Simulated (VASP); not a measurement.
# KSi2 (P6/mmm) in VASP: single point with PBE

Aim: the single point of KSi2 with PBE.

Everything below comes from runs of VASP 6.6.1. Logs are shortened: lines on timing, memory, paths and dates and some standing lists are left out, and cuts for length are marked.

### 1 The cell of the first run

The structure is hexagonal, space group P6/mmm (No. 191). Conventional cell: a = 3.122 Å, b = 3.122 Å, c = 8.535 Å, α = 90.00°, β = 90.00°, γ = 120.00°. K (site symmetry 6/mmm) has 2 Si at 3.08 Å and 6 K at 3.12 Å within 4.1 Å. Within 3.2 Å of Si (site symmetry 6mm) lie 7 Si at 2.37 to 3.12 Å and 1 K at 3.08 Å.

The cell was generated, and may not be a known phase.

### 2 Single point, PBE

INCAR

```
ALGO = Normal
EDIFF = 1E-6
ENCUT = 500
GGA = PE
GGA_COMPAT = False
ISIF = 2
ISMEAR = 0
LASPH = True
LCHARG = False
LREAL = False
LWAVE = False
NBANDS = 16
NELM = 120
PREC = Accurate
SIGMA = 0.1
```

KPOINTS

```
k-points
0
Gamma
  6 6 2
```

POSCAR

```
KSi2
1.0
    3.1215461983     -0.0000000027      0.0000000000
   -1.5607730968      2.7033383082      0.0000000000
    0.0000000000      0.0000000000      8.5345861159
K Si
1 2
Direct
    0.0000000000      0.0000000000      0.0000000000
    0.0000000000      0.0000000000      0.6388669520
    0.0000000000      0.0000000000      0.3611330480
```

Potentials or basis: VASP PAW PBE potentials, release 64 (K_sv, Si).

Launch:

```bash
> cat potpaw_PBE.64/K_sv/POTCAR potpaw_PBE.64/Si/POTCAR > POTCAR
> mpirun -np 1 vasp_std > vasp.out
```

OUTCAR:

```text
EDIFF = 1E-6
   ENCUT = 500
   GGA = PE
   ISIF = 2
   ISMEAR = 0
   LASPH = True
   LREAL = False
   NELM = 120
   PREC = Accurate

 ion  position               nearest neighbor table
   1  0.000  0.000  0.000-   2 3.08   3 3.08
   2  0.000  0.000  0.639-   3 2.37   1 3.08
   3  0.000  0.000  0.361-   2 2.37   1 3.08

  LATTYP: Found a hexagonal cell.
 ALAT       =     3.1215461983
 C/A-ratio  =     2.7340893178

  Lattice vectors:

 A1 = (   3.1215461983,  -0.0000000027,   0.0000000000)
 A2 = (  -1.5607730968,   2.7033383082,   0.0000000000)
 A3 = (   0.0000000000,   0.0000000000,   8.5345861159)

Analysis of symmetry for initial positions (statically):
=====================================================================
 Subroutine PRICEL returns:
 Original cell was already a primitive cell.

 Routine SETGRP: Setting up the symmetry group for a
 hexagonal supercell.

 Subroutine GETGRP returns: Found 24 space group operations
 (whereof 24 operations were pure point group operations)
 out of a pool of 24 trial point group operations.

The static configuration has the point symmetry D_6h.

Analysis of symmetry for dynamics (positions and initial velocities):
=====================================================================
 Subroutine PRICEL returns:
 Original cell was already a primitive cell.

 Routine SETGRP: Setting up the symmetry group for a
 hexagonal supercell.

 Subroutine GETGRP returns: Found 24 space group operations
 (whereof 24 operations were pure point group operations)
 out of a pool of 24 trial point group operations.

The dynamic configuration has the point symmetry D_6h.

 Subroutine INISYM returns: Found 24 space group operations
 (whereof 24 operations are pure point group operations),
 and found     1 'primitive' translations

----------------------------------------------------------------------------------------

                                     Primitive cell

  volume of cell :      72.0199

  direct lattice vectors                    reciprocal lattice vectors
     3.121546198 -0.000000003  0.000000000     0.320354061  0.184956503  0.000000000
    -1.560773097  2.703338308  0.000000000     0.000000000  0.369913006  0.000000000
     0.000000000  0.000000000  8.534586116     0.000000000  0.000000000  0.117170298

  length of vectors
     3.121546198  3.121546198  8.534586116     0.369913006  0.369913006  0.117170298

  position of ions in fractional coordinates (direct lattice)
     0.000000000  0.000000000  0.000000000
     0.000000000  0.000000000  0.638866952
     0.000000000  0.000000000  0.361133048

  ion indices of the primitive-cell ions
   primitive index   ion index
                 1           1
                 2           2
                 3           3

----------------------------------------------------------------------------------------

 KPOINTS: k-points

Automatic generation of k-mesh.
 Grid dimensions read from file:
 generate k-points for:    6    6    2

 Generating k-lattice:

  Cartesian coordinates                     Fractional coordinates (reciprocal lattice)
     0.053392343  0.030826084  0.000000000     0.166666667  0.000000000  0.000000000
     0.000000000  0.061652168  0.000000000    -0.000000000  0.166666667  0.000000000
     0.000000000  0.000000000  0.058585149     0.000000000  0.000000000  0.500000000

  Length of vectors
     0.061652168  0.061652168  0.058585149

  Shift w.r.t. Gamma in fractional coordinates (k-lattice)
     0.000000000  0.000000000  0.000000000

 Subroutine IBZKPT returns following result:
 ===========================================

 Found     14 irreducible k-points:

 Following reciprocal coordinates:
            Coordinates               Weight
  0.000000  0.000000  0.000000      1.000000
  0.166667 -0.000000  0.000000      6.000000
  0.333333 -0.000000  0.000000      6.000000
  0.500000 -0.000000  0.000000      3.000000
  0.166667  0.166667  0.000000      6.000000
  0.333333  0.166667  0.000000     12.000000
  0.333333  0.333333  0.000000      2.000000
  0.000000  0.000000  0.500000      1.000000
  0.166667 -0.000000  0.500000      6.000000
  0.333333 -0.000000  0.500000      6.000000
  0.500000 -0.000000  0.500000      3.000000
  0.166667  0.166667  0.500000      6.000000
  0.333333  0.166667  0.500000     12.000000
  0.333333  0.333333  0.500000      2.000000
   k-points           NKPTS =     14   k-points in BZ     NKDIM =     14   number of bands    NBANDS=     16
   number of dos      NEDOS =    301   number of ions     NIONS =      3
   total plane-waves  NPLWV =  36864
   dimension x,y,z NGX =    24 NGY =   24 NGZ =   64
   dimension x,y,z NGXF=    48 NGYF=   48 NGZF=  128
   ions per type =               1   2
   NGX,Y,Z   is equivalent  to a cutoff of  12.78, 12.78, 12.47 a.u.
   NGXF,Y,Z  is equivalent  to a cutoff of  25.56, 25.56, 24.93 a.u.
 SYSTEM =  unknown system
   PREC   = accura    normal or accurate (medium, high low for compatibility)
   ISTART =      0    job   : 0-new  1-cont  2-samecut
   ICHARG =      2    charge: 1-file 2-atom 10-const
   ISPIN  =      1    spin polarized calculation?
   LNONCOLLINEAR =      F non collinear calculations
   LSORBIT =      F    spin-orbit coupling
   LASPH  =      T    aspherical Exc in radial PAW
   ENCUT  =  500.0 eV  36.75 Ry    6.06 a.u.   5.69  5.69 15.56*2*pi/ulx,y,z
   NELM   =    120;   NELMIN=  2; NELMDL= -5     # of ELM steps
   EDIFF  = 0.1E-05   stopping-criterion for ELM
   LREAL  =      F    real-space projection
   EDIFFG = 0.1E-04   stopping-criterion for IOM
   NSW    =      0    number of steps for IOM
   IBRION =     -1    ionic relax: 0-MD 1-quasi-New 2-CG
   NFREE  =      0    steps in history (QN), initial steepest desc. (CG)
   ISIF   =      2    stress and relaxation
   ISYM   =      2    0-nonsym 1-usesym 2-fastsym
   POTIM  = 0.5000    time-step for ionic-motion
   TEBEG  =    0.0;   TEEND  =   0.0 temperature during run
   PSTRESS=    0.0 pullay stress
   NELECT =      17.0000    total number of electrons
   NUPDOWN=      -1.0000    fix difference up-down
   EMIN   =  10.00;   EMAX   =-10.00  energy-range for DOS
   EFERMI =   0.00;   METHOD = LEGACY
   ISMEAR =     0;   SIGMA  =   0.10  broadening in eV -4-tet -1-fermi 0-gaus
   EFERMI_NEDOS =   21; number of points for ismear=-14 and -15
   IALGO  =     38    algorithm
   IMIX   =      4    mixing-type and parameters
     AMIX     =   0.40;   BMIX     =  1.00
     AMIX_MAG =   1.60;   BMIX_MAG =  1.00
  volume/ion in A,a.u.               =      24.01       162.00
  Fermi-wavevector in a.u.,A,eV,Ry     =   1.011751  1.911932 13.927466  1.023640
  Thomas-Fermi vector in A             =   2.144819
   LORBIT       =      0    0 simple, 1 ext, 2 COOP (PROOUT), +10 PAW based schemes
   GGA     = PE    functional components
   LHFCALC =     F    Hartree Fock is set to
   AEXX    =    0.0000 exact exchange contribution
   IVDW    =     0    specifies the selected vdW correction
   LEPSILON=     F    determine dielectric tensor
   LRPA    =     F    only Hartree local field effects (RPA)
 non-spin polarized calculation
 Gauss-broadening in eV      SIGMA  =   0.10
  energy-cutoff  :      500.00
  volume of cell :       72.02
 maximum number of plane-waves:      1855
 NGX is ok and might be reduce to    24

 number of electron      16.9999999 magnetization

 Free energy of the ion-electron system (eV)
  ---------------------------------------------------
  ext. energy  EPLUGINS =         0.00000000
  ---------------------------------------------------
  free energy    TOTEN  =        -9.24154040 eV

  energy without entropy =       -9.23013895  energy(sigma->0) =       -9.23583967

 E-fermi :   4.5983     XC(G=0):  -9.0778

 val. band max:        4.5203292925   @ k =   0.1667   0.1667   0.5000
 cond. band min:       4.6612328957   @ k =   0.3333   0.1667   0.0000
 fundamental gap:      0.1409036032
 Fermi energy:         4.5983324653

 k-point     1 :       0.0000    0.0000    0.0000
  band No.  band energies     occupation
      1     -28.6445      2.00000
      2     -11.9268      2.00000
      3     -11.3306      2.00000
      4     -11.3306      2.00000
      5      -6.2182      2.00000
      6      -3.3497      2.00000
[... 8 lines left out ...]
     15      11.4710      0.00000
     16      11.4710      0.00000

 k-point     2 :       0.1667   -0.0000    0.0000
  band No.  band energies     occupation
      1     -28.5652      2.00000
      2     -11.8397      2.00000
      3     -11.7876      2.00000
      4     -11.4247      2.00000
      5      -5.7072      2.00000
      6      -2.8411      2.00000
[... 8 lines left out ...]
     15      10.0486      0.00000
     16      10.6528      0.00000

 k-point     3 :       0.3333   -0.0000    0.0000
  band No.  band energies     occupation
      1     -28.4010      2.00000
      2     -12.6198      2.00000
      3     -11.6604      2.00000
      4     -11.6062      2.00000
      5      -4.2522      2.00000
      6      -1.3480      2.00000
[... 8 lines left out ...]
     15       9.9974      0.00000
     16      10.3387      0.00000

 k-point     4 :       0.5000   -0.0000    0.0000
  band No.  band energies     occupation
      1     -28.3158      2.00000
      2     -13.0053      2.00000
      3     -11.6939      2.00000
      4     -11.5681      2.00000
      5      -2.7875      2.00000
      6       0.2465      2.00000
[... 8 lines left out ...]
     15       9.7539      0.00000
     16      10.0917      0.00000

 k-point     5 :       0.1667    0.1667    0.0000
  band No.  band energies     occupation
      1     -28.4429      2.00000
      2     -12.3372      2.00000
      3     -11.7061      2.00000
      4     -11.6581      2.00000
      5      -4.7176      2.00000
      6      -1.8372      2.00000
[... 8 lines left out ...]
     15      10.6120      0.00000
     16      10.7028      0.00000

 k-point     6 :       0.3333    0.1667    0.0000
  band No.  band energies     occupation
      1     -28.3164      2.00000
      2     -12.8020      2.00000
      3     -11.9429      2.00000
      4     -11.5690      2.00000
      5      -3.0120      2.00000
      6       0.0425      2.00000
[... 8 lines left out ...]
     15       9.6942      0.00000
     16      10.5936      0.00000

 k-point     7 :       0.3333    0.3333    0.0000
  band No.  band energies     occupation
      1     -28.2737      2.00000
      2     -12.5131      2.00000
      3     -12.5131      2.00000
      4     -11.5234      2.00000
      5      -2.0681      2.00000
      6       1.3484      2.00000
[... 8 lines left out ...]
     15       8.1634      0.00000
     16      10.6780      0.00000

 k-point     8 :       0.0000    0.0000    0.5000
  band No.  band energies     occupation
      1     -28.6445      2.00000
      2     -11.9282      2.00000
      3     -11.3306      2.00000
      4     -11.3306      2.00000
      5      -6.1577      2.00000
      6      -3.5734      2.00000
[... 8 lines left out ...]
     15      12.0945      0.00000
     16      12.0945      0.00000

 k-point     9 :       0.1667   -0.0000    0.5000
  band No.  band energies     occupation
      1     -28.5652      2.00000
      2     -11.8407      2.00000
      3     -11.7876      2.00000
      4     -11.4247      2.00000
      5      -5.6543      2.00000
      6      -3.0406      2.00000
[... 8 lines left out ...]
     15       9.9941      0.00000
     16      11.1334      0.00000

 k-point    10 :       0.3333   -0.0000    0.5000
  band No.  band energies     occupation
      1     -28.4010      2.00000
      2     -12.6198      2.00000
      3     -11.6609      2.00000
      4     -11.6062      2.00000
      5      -4.2129      2.00000
      6      -1.5067      2.00000
[... 8 lines left out ...]
     15       9.8633      0.00000
     16      10.9256      0.00000

 k-point    11 :       0.5000   -0.0000    0.5000
  band No.  band energies     occupation
      1     -28.3158      2.00000
      2     -13.0053      2.00000
      3     -11.6940      2.00000
      4     -11.5684      2.00000
      5      -2.7463      2.00000
      6       0.1996      2.00000
[... 8 lines left out ...]
     15       9.4417      0.00000
     16      10.4059      0.00000

 k-point    12 :       0.1667    0.1667    0.5000
  band No.  band energies     occupation
      1     -28.4429      2.00000
      2     -12.3372      2.00000
      3     -11.7067      2.00000
      4     -11.6581      2.00000
      5      -4.6753      2.00000
      6      -2.0033      2.00000
[... 8 lines left out ...]
     15       8.6182      0.00000
     16      10.6509      0.00000

 k-point    13 :       0.3333    0.1667    0.5000
  band No.  band energies     occupation
      1     -28.3164      2.00000
      2     -12.8020      2.00000
      3     -11.9429      2.00000
      4     -11.5693      2.00000
      5      -2.9763      2.00000
      6      -0.1198      2.00000
[... 8 lines left out ...]
     15       9.0907      0.00000
     16       9.3471      0.00000

 k-point    14 :       0.3333    0.3333    0.5000
  band No.  band energies     occupation
      1     -28.2737      2.00000
      2     -12.5131      2.00000
      3     -12.5131      2.00000
      4     -11.5235      2.00000
      5      -2.0298      2.00000
      6       1.1057      2.00000
[... 8 lines left out ...]
     15       7.7911      0.00000
     16       9.0506      0.00000

------------------------ aborting loop because EDIFF is reached ----------------------------------------

  FORCE on cell =-STRESS in cart. coord.  units (eV):
  Direction    XX          YY          ZZ          XY          YZ          ZX
  --------------------------------------------------------------------------------------
  -------------------------------------------------------------------------------------
  Total        0.0224765      0.0224765     -0.0369864      0.0000000      0.0000000     -0.0000000
  in kB        0.5000184      0.5000184     -0.8228115      0.0000000      0.0000000     -0.0000000
  external PRESSURE =       0.0590751 kB  Pullay stress =       0.0000000 kB

 VOLUME and BASIS-vectors are now :
 -----------------------------------------------------------------------------
  energy-cutoff  :      500.00
  volume of cell :       72.02
      direct lattice vectors                 reciprocal lattice vectors
     3.121546198 -0.000000003  0.000000000     0.320354061  0.184956503  0.000000000
    -1.560773097  2.703338308  0.000000000     0.000000000  0.369913006  0.000000000
     0.000000000  0.000000000  8.534586116     0.000000000  0.000000000  0.117170298

 POSITION                                       TOTAL-FORCE (eV/Angst)
 -----------------------------------------------------------------------------------
      0.00000      0.00000      0.00000        -0.000000     -0.000000      0.000000
      0.00000      0.00000      5.45247         0.000000      0.000000     -0.010988
      0.00000      0.00000      3.08212         0.000000     -0.000000      0.010988
 -----------------------------------------------------------------------------------
    total drift:                               -0.000000      0.000000      0.000000

  FREE ENERGIE OF THE ION-ELECTRON SYSTEM (eV)
  ---------------------------------------------------
  free  energy   TOTEN  =        -9.2415403955 eV

  energy  without entropy=       -9.2301389483  energy(sigma->0) =       -9.23583967
```

Run time: 14 s. Hardware: 1 thread of Intel Xeon 8481C, shared host; peak memory 0.18 GiB.

What came out:

| Item | Value |
| --- | --- |
| Free energy | -9.2415 eV |
| Pressure | 0.0 GPa |
| Largest force | 0.011 eV/Å |
| Band gap on the k mesh | zero (an odd number of electrons rules out a gap without spin polarisation) |

Forces on the atoms (eV/Å):
```
K    0.000  0.000  0.000
Si   0.000  0.000 -0.011
Si   0.000  0.000  0.011
```

Caveat: the k points lie up to 0.39 Å⁻¹ apart, too coarse for converged energies and pressures of a metal; an odd number of electrons without spin polarisation forces a metal; a magnetic or distorted state may lie lower.

The gap in the log of VASP goes by the Fermi energy; the results here count the filled bands.